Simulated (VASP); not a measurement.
Set up this calculation in VASP 6.6.1, as the native input.

```yaml
Task: single point
Functional: PBE
Potentials_or_basis: VASP PAW PBE potentials, release 64 (Ti_sv, O)
Cutoff: 520 eV
k_mesh: 8 × 8 × 8
Occupations: gaussian, width 0.05 eV
Spin: no spin polarisation
Hubbard_terms: Ti d U = 4.0 eV
Dipole_correction: no
Further_INCAR_settings: ALGO = Normal; EDIFF = 1e-06; NBANDS = 33
```

The structure of TiO2 lies in POSCAR:

```
TiO2
1.0
   -1.9722500000      1.9722500000      5.0203000000
    1.9722500000     -1.9722500000      5.0203000000
    1.9722500000      1.9722500000     -5.0203000000
Ti O
2 4
Direct
    0.0000000000      0.0000000000      0.0000000000
    0.7500000000      0.2500000000      0.5000000000
    0.2052277854      0.2052277854      0.0000000000
    0.9552277854      0.4552277854      0.5000000000
    0.5447722146      0.0447722146      0.5000000000
    0.7947722146      0.7947722146      0.0000000000
```

The input as run:

INCAR

```
PREC     = Accurate       # precision mode
ENCUT    = 520            # plane-wave cutoff, eV
EDIFF    = 1E-6           # SCF threshold, eV
ISMEAR   = 0              # smearing method
SIGMA    = 0.05           # smearing width, eV
LREAL    = F              # projectors in reciprocal space
LASPH    = T              # aspherical terms in the spheres
NELM     = 150            # most SCF steps
ALGO     = Normal         # electronic algorithm
ISIF     = 2              # what is computed and relaxed
LWAVE    = F              # write WAVECAR
LCHARG   = F              # write CHGCAR
LMAXMIX  = 4              # l up to which the mixer works
LDAU     = T              # DFT+U
LDAUTYPE = 2            
LDAUL    = 2 -1           # shell
LDAUU    = 4 0            # U, eV
LDAUJ    = 0 0          
LDAUPRINT= 1            
GGA      = PE             # functional
NBANDS   = 33             # bands
```

KPOINTS

```
regular mesh
0
Gamma
  8 8 8
```

Potentials or basis: VASP PAW PBE potentials, release 64 (Ti_sv, O).

Launch:

```sh
$ cat potpaw_PBE.64/Ti_sv/POTCAR potpaw_PBE.64/O/POTCAR > POTCAR
$ mpirun -np 1 vasp_std > vasp.out
```

Results of the run:

* Pressure: -12.2 GPa
* Largest force: 0.266 eV/Å
* Band gap on the k mesh: 2.40 eV (least direct gap 2.66 eV)

Caveat: the cell stands under tension.

It took 8.5 min on 1 thread of Intel Xeon 8259CL, on a shared host, peak memory 0.36 GiB.
